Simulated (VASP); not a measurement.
# HfS2 in VASP: single point with PBE+D3(BJ)

Aim: the single point of HfS2 with PBE+D3(BJ).

Program: VASP 6.6.1. These are calculated values, not measurements. Logs are shortened: lines on timing, memory, paths and dates and some standing lists are left out, and cuts for length are marked.

### 1 The cell of the first run

The cell holds a slab with vacuum, 3 atoms: a = 3.641 Å, b = 3.641 Å, c = 24.040 Å, α = 90.00°, β = 90.00°, γ = 120.00°.

### 2 Single point, PBE+D3(BJ)

INCAR reads:

```
SYSTEM = HfS2
ALGO = Normal
DIPOL = 0.5 0.5 0.635
EDIFF = 1E-6
ENCUT = 400
GGA = PE
GGA_COMPAT = .FALSE.
IDIPOL = 3
ISIF = 2
ISMEAR = 0
IVDW = 12
LASPH = .TRUE.
LCHARG = .FALSE.
LDIPOL = .TRUE.
LREAL = .FALSE.
LWAVE = .FALSE.
NBANDS = 18
NELM = 120
NELMDL = -8
PREC = Accurate
SIGMA = 0.04
```

KPOINTS reads:

```
k-points
0
G
  12 12 1
  0 0 0
```

POSCAR reads:

```
HfS2
1.0
    3.6411310095      0.0000000000      0.0000000000
   -1.8205655048      3.1533119527      0.0000000000
    0.0000000000      0.0000000000     24.0400000000
S Hf
2 1
Direct
    0.6666666667      0.3333333333      0.5748431045
    0.3333333333      0.6666666667      0.6949294223
    0.0000000000      0.0000000000      0.6348312237
```

Potentials or basis: VASP PAW PBE potentials, release 64 (S, Hf_pv).

Command:

```console
$ cat potpaw_PBE.64/S/POTCAR potpaw_PBE.64/Hf_pv/POTCAR > POTCAR
$ mpirun -np 1 vasp_std > vasp.out
```

OUTCAR:

```text
SYSTEM = HfS2
   EDIFF = 1E-6
   ENCUT = 400
   GGA = PE
   ISIF = 2
   ISMEAR = 0
   IVDW = 12
   LASPH = .TRUE.
   LREAL = .FALSE.
   NELM = 120
   NELMDL = -8
   PREC = Accurate
 IVDW          = 12

 ion  position               nearest neighbor table
   1  0.667  0.333  0.575-   3 2.55   3 2.55   3 2.55
   2  0.333  0.667  0.695-   3 2.55   3 2.55   3 2.55
   3  0.000  0.000  0.635-   1 2.55   1 2.55   1 2.55   2 2.55   2 2.55   2 2.55

  LATTYP: Found a hexagonal cell.
 ALAT       =     3.6411310095
 C/A-ratio  =     6.6023441445

  Lattice vectors:

 A1 = (   3.6411310095,   0.0000000000,   0.0000000000)
 A2 = (  -1.8205655048,   3.1533119527,   0.0000000000)
 A3 = (   0.0000000000,   0.0000000000,  24.0400000000)

Analysis of symmetry for initial positions (statically):
=====================================================================
 Subroutine PRICEL returns:
 Original cell was already a primitive cell.

 Routine SETGRP: Setting up the symmetry group for a
 hexagonal supercell.

 Subroutine GETGRP returns: Found  6 space group operations
 (whereof  6 operations were pure point group operations)
 out of a pool of 24 trial point group operations.

The static configuration has the point symmetry C_3v.

Analysis of symmetry for dynamics (positions and initial velocities):
=====================================================================
 Subroutine PRICEL returns:
 Original cell was already a primitive cell.

 Routine SETGRP: Setting up the symmetry group for a
 hexagonal supercell.

 Subroutine GETGRP returns: Found  6 space group operations
 (whereof  6 operations were pure point group operations)
 out of a pool of 24 trial point group operations.

The dynamic configuration has the point symmetry C_3v.

 Subroutine INISYM returns: Found  6 space group operations
 (whereof  6 operations are pure point group operations),
 and found     1 'primitive' translations

----------------------------------------------------------------------------------------

                                     Primitive cell

  volume of cell :     276.0182

  direct lattice vectors                    reciprocal lattice vectors
     3.641131010  0.000000000  0.000000000     0.274639939  0.158563443  0.000000000
    -1.820565505  3.153311953  0.000000000     0.000000000  0.317126886  0.000000000
     0.000000000  0.000000000 24.040000000     0.000000000  0.000000000  0.041597338

  length of vectors
     3.641131010  3.641131009 24.040000000     0.317126886  0.317126886  0.041597338

  position of ions in fractional coordinates (direct lattice)
     0.666666667  0.333333333  0.574843104
     0.333333333  0.666666667  0.694929422
     0.000000000  0.000000000  0.634831224

  ion indices of the primitive-cell ions
   primitive index   ion index
                 1           1
                 2           2
                 3           3

----------------------------------------------------------------------------------------

 KPOINTS: k-points

Automatic generation of k-mesh.
 Grid dimensions read from file:
 generate k-points for:   12   12    1

 Generating k-lattice:

  Cartesian coordinates                     Fractional coordinates (reciprocal lattice)
     0.022886662  0.013213620  0.000000000     0.083333333  0.000000000  0.000000000
     0.000000000  0.026427240  0.000000000     0.000000000  0.083333333  0.000000000
     0.000000000  0.000000000  0.041597338     0.000000000  0.000000000  1.000000000

  Length of vectors
     0.026427240  0.026427240  0.041597338

  Shift w.r.t. Gamma in fractional coordinates (k-lattice)
     0.000000000  0.000000000  0.000000000

 Subroutine IBZKPT returns following result:
 ===========================================

 Found     19 irreducible k-points:

 Following reciprocal coordinates:
            Coordinates               Weight
  0.000000  0.000000  0.000000      1.000000
  0.083333  0.000000  0.000000      6.000000
  0.166667  0.000000  0.000000      6.000000
  0.250000  0.000000  0.000000      6.000000
  0.333333  0.000000  0.000000      6.000000
  0.416667  0.000000  0.000000      6.000000
[... 11 lines left out ...]
  0.333333  0.250000  0.000000     12.000000
  0.333333  0.333333  0.000000      2.000000
   k-points           NKPTS =     19   k-points in BZ     NKDIM =     19   number of bands    NBANDS=     18
   number of dos      NEDOS =    301   number of ions     NIONS =      3
   total plane-waves  NPLWV =  92160
   dimension x,y,z NGX =    24 NGY =   24 NGZ =  160
   dimension x,y,z NGXF=    48 NGYF=   48 NGZF=  320
   ions per type =               2   1
   NGX,Y,Z   is equivalent  to a cutoff of  10.96, 10.96, 11.06 a.u.
   NGXF,Y,Z  is equivalent  to a cutoff of  21.92, 21.92, 22.13 a.u.
 SYSTEM =  HfS2
   PREC   = accura    normal or accurate (medium, high low for compatibility)
   ISTART =      0    job   : 0-new  1-cont  2-samecut
   ICHARG =      2    charge: 1-file 2-atom 10-const
   ISPIN  =      1    spin polarized calculation?
   LNONCOLLINEAR =      F non collinear calculations
   LSORBIT =      F    spin-orbit coupling
   LASPH  =      T    aspherical Exc in radial PAW
   ENCUT  =  400.0 eV  29.40 Ry    5.42 a.u.   5.94  5.94 39.20*2*pi/ulx,y,z
   NELM   =    120;   NELMIN=  2; NELMDL= -8     # of ELM steps
   EDIFF  = 0.1E-05   stopping-criterion for ELM
   LREAL  =      F    real-space projection
   EDIFFG = 0.1E-04   stopping-criterion for IOM
   NSW    =      0    number of steps for IOM
   IBRION =     -1    ionic relax: 0-MD 1-quasi-New 2-CG
   NFREE  =      0    steps in history (QN), initial steepest desc. (CG)
   ISIF   =      2    stress and relaxation
   ISYM   =      2    0-nonsym 1-usesym 2-fastsym
   POTIM  = 0.5000    time-step for ionic-motion
   TEBEG  =    0.0;   TEEND  =   0.0 temperature during run
   PSTRESS=    0.0 pullay stress
   NELECT =      22.0000    total number of electrons
   NUPDOWN=      -1.0000    fix difference up-down
   EMIN   =  10.00;   EMAX   =-10.00  energy-range for DOS
   EFERMI =   0.00;   METHOD = LEGACY
   ISMEAR =     0;   SIGMA  =   0.04  broadening in eV -4-tet -1-fermi 0-gaus
   EFERMI_NEDOS =   21; number of points for ismear=-14 and -15
   IALGO  =     38    algorithm
   IMIX   =      4    mixing-type and parameters
     AMIX     =   0.40;   BMIX     =  1.00
     AMIX_MAG =   1.60;   BMIX_MAG =  1.00
  volume/ion in A,a.u.               =      92.01       620.89
  Fermi-wavevector in a.u.,A,eV,Ry     =   0.704536  1.331380  6.753536  0.496371
  Thomas-Fermi vector in A             =   1.789804
   LORBIT       =      0    0 simple, 1 ext, 2 COOP (PROOUT), +10 PAW based schemes
   GGA     = PE    functional components
   LHFCALC =     F    Hartree Fock is set to
   AEXX    =    0.0000 exact exchange contribution
   IVDW    =    12    specifies the selected vdW correction
   LEPSILON=     F    determine dielectric tensor
   LRPA    =     F    only Hartree local field effects (RPA)
 non-spin polarized calculation
 Gauss-broadening in eV      SIGMA  =   0.04
  energy-cutoff  :      400.00
  volume of cell :      276.02
 maximum number of plane-waves:      5070
 NGX is ok and might be reduce to    24
   NGX = 11   NGY = 11   NGZ = 79

 dipolmoment           0.000000      0.000000     -0.000000 electrons x Angstroem

 number of electron      22.0000001 magnetization

 dipolmoment           0.000000      0.000000      0.000553 electrons x Angstroem

 Free energy of the ion-electron system (eV)
  ---------------------------------------------------
  ext. energy  EPLUGINS =         0.00000000
  ---------------------------------------------------
  free energy    TOTEN  =       -22.92262137 eV

  energy without entropy =      -22.92262137  energy(sigma->0) =      -22.92262137

 E-fermi :  -3.8824     XC(G=0):  -2.7552

 val. band max:       -4.0777002915   @ k =   0.0000   0.0000   0.0000
 cond. band min:      -2.7694836739   @ k =   0.5000   0.0000   0.0000
 fundamental gap:      1.3082166176
 Fermi energy:        -3.8824345966

 k-point     1 :       0.0000    0.0000    0.0000
  band No.  band energies     occupation
      1     -34.7328      2.00000
      2     -34.6219      2.00000
      3     -34.6219      2.00000
      4     -16.8601      2.00000
      5     -15.4678      2.00000
      6      -8.0958      2.00000
[... 10 lines left out ...]
     17       1.6775      0.00000
     18       1.9222      0.00000

 k-point     2 :       0.0833    0.0000    0.0000
  band No.  band energies     occupation
      1     -34.7304      2.00000
      2     -34.6346      2.00000
      3     -34.6248      2.00000
      4     -16.7808      2.00000
      5     -15.4735      2.00000
      6      -8.0086      2.00000
[... 10 lines left out ...]
     17       1.6313      0.00000
     18       2.0906      0.00000

 k-point     3 :       0.1667    0.0000    0.0000
  band No.  band energies     occupation
      1     -34.7239      2.00000
      2     -34.6688      2.00000
      3     -34.6325      2.00000
      4     -16.5578      2.00000
      5     -15.4884      2.00000
      6      -7.7763      2.00000
[... 10 lines left out ...]
     17       2.0785      0.00000
     18       2.4909      0.00000

 k-point     4 :       0.2500    0.0000    0.0000
  band No.  band energies     occupation
      1     -34.7181      2.00000
      2     -34.7119      2.00000
      3     -34.6431      2.00000
      4     -16.2392      2.00000
      5     -15.5013      2.00000
      6      -7.6404      2.00000
[... 270 lines left out ...]
      4     -15.5349      2.00000
      5     -15.5005      2.00000
      6      -8.0017      2.00000
[... 10 lines left out ...]
     17       3.8167      0.00000
     18       4.0003      0.00000

 k-point    18 :       0.3333    0.2500    0.0000
  band No.  band energies     occupation
      1     -34.7727      2.00000
      2     -34.7193      2.00000
      3     -34.6933      2.00000
      4     -15.5063      2.00000
      5     -15.3830      2.00000
      6      -8.0811      2.00000
[... 10 lines left out ...]
     17       3.8003      0.00000
     18       4.2339      0.00000

 k-point    19 :       0.3333    0.3333    0.0000
  band No.  band energies     occupation
      1     -34.7498      2.00000
      2     -34.7497      2.00000
      3     -34.6922      2.00000
      4     -15.4238      2.00000
      5     -15.4137      2.00000
      6      -7.7741      2.00000
[... 10 lines left out ...]
     17       3.9060      0.00000
     18       5.0720      0.00000

------------------------ aborting loop because EDIFF is reached ----------------------------------------

 vacuum level on the upper side and lower side of the slab       (xc-potential included)        -0.010        -0.018

 Edisp (eV)   -0.67778

 E8    (eV) :    -0.3111

  FORCE on cell =-STRESS in cart. coord.  units (eV):
  Direction    XX          YY          ZZ          XY          YZ          ZX
  --------------------------------------------------------------------------------------
  -------------------------------------------------------------------------------------
  Total      -0.66628    -0.66628    -0.15125     0.00000     0.00000     0.00000
  in kB      -3.86747    -3.86747    -0.87794     0.00000     0.00000     0.00000
  external pressure =       -2.87 kB  Pullay stress =        0.00 kB

 VOLUME and BASIS-vectors are now :
 -----------------------------------------------------------------------------
  energy-cutoff  :      400.00
  volume of cell :      276.02
      direct lattice vectors                 reciprocal lattice vectors
     3.641131010  0.000000000  0.000000000     0.274639939  0.158563443  0.000000000
    -1.820565505  3.153311953  0.000000000     0.000000000  0.317126886  0.000000000
     0.000000000  0.000000000 24.040000000     0.000000000  0.000000000  0.041597338

 POSITION                                       TOTAL-FORCE (eV/Angst)
 -----------------------------------------------------------------------------------
      1.82057      1.05110     13.81923         0.000000      0.000000      0.031730
     -0.00000      2.10221     16.70610        -0.000000     -0.000000     -0.054978
      0.00000      0.00000     15.26134         0.000000     -0.000000      0.023248
 -----------------------------------------------------------------------------------
    total drift:                                0.000000      0.000000      0.000347

  FREE ENERGIE OF THE ION-ELECTRON SYSTEM (eV)
  ---------------------------------------------------
  free  energy   TOTEN  =       -23.6003975571 eV

  energy  without entropy=      -23.6003975571  energy(sigma->0) =      -23.60039756

 vacuum level on the upper side and lower side of the slab         2.258         2.250
```

Wall time 1.9 min (1 thread of Intel Xeon 8481C, shared host); peak memory 0.3 GiB.

What came out:

| Item | Value |
| --- | --- |
| Free energy | -23.6004 eV |
| Largest force | 0.055 eV/Å |
| Band gap on the k mesh | 1.31 eV (least direct gap 2.09 eV) |
| Dispersion energy per atom | -0.226 eV |

Forces on the atoms (eV/Å):
```
S    0.000  0.000  0.032
S    0.000  0.000 -0.055
Hf   0.000  0.000  0.023
```

Levels at points of the mesh, in eV from the valence-band top:
```
           k point  band 8  band 9  band 10  band 11  band 12  band 13  band 14  band 15
(0.00, 0.00, 0.00)   -2.60   -0.85     0.00     0.00     2.09     2.09     2.83     5.35
(0.50, 0.00, 0.00)   -2.37   -2.24    -1.26    -1.04     1.31     4.12     4.18     6.27
```

Caveat: spin-orbit coupling is left out, which moves the levels of the heavy elements.
